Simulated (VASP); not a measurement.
Here is a VASP 6.6.1 calculation.

The input INCAR:

```
PREC     = Accurate       # precision mode
ENCUT    = 520            # plane-wave cutoff, eV
EDIFF    = 1E-6           # SCF threshold, eV
ISMEAR   = 0              # smearing method
SIGMA    = 0.1            # smearing width, eV
LREAL    = F              # projectors in reciprocal space
LASPH    = T              # aspherical terms in the spheres
NELM     = 100            # most SCF steps
ALGO     = Normal         # electronic algorithm
ISIF     = 2              # what is computed and relaxed
LWAVE    = F              # write WAVECAR
LCHARG   = F              # write CHGCAR
GGA      = PE             # functional
NBANDS   = 23             # bands
```

Contents of KPOINTS:

```
Automatic mesh
0
Gamma
  6 6 6
```

The input POSCAR:

```
HfSi3B2
1.0
    5.0657347728      0.0000000000      0.0000000000
   -2.5328673864      4.3870550021      0.0000000000
    0.0000000000      0.0000000000      3.1682587632
Hf Si B
1 3 2
Direct
    0.0000000000      0.0000000000      0.0000000000
    0.5000000000      0.0000000000      0.5000000000
    0.5000000000      0.5000000000      0.5000000000
    0.0000000000      0.5000000000      0.5000000000
    0.3333333333      0.6666666667      0.0000000000
    0.6666666667      0.3333333333      0.0000000000
```

Potentials or basis: VASP PAW PBE potentials, release 64 (Hf_pv, Si, B).

The run is started by

```bash
$ cat potpaw_PBE.64/Hf_pv/POTCAR potpaw_PBE.64/Si/POTCAR potpaw_PBE.64/B/POTCAR > POTCAR
$ mpirun -np 1 vasp_std > vasp.out
```

(1) What does it give for the pressure?

(2) Predict the band gap on the k mesh.

## Answers

(1) -0.5 GPa.

(2) zero (bands 14 and 15 overlap by 3.40 eV).

Caveat: spin-orbit coupling is left out, which moves the levels of the heavy elements.

Time and hardware: the PBE single point behind this (6 atoms in its input) took 34 s of wall time on one MPI rank of Intel Xeon Platinum 8124M (Skylake/Cascade Lake). The host was shared with other jobs.
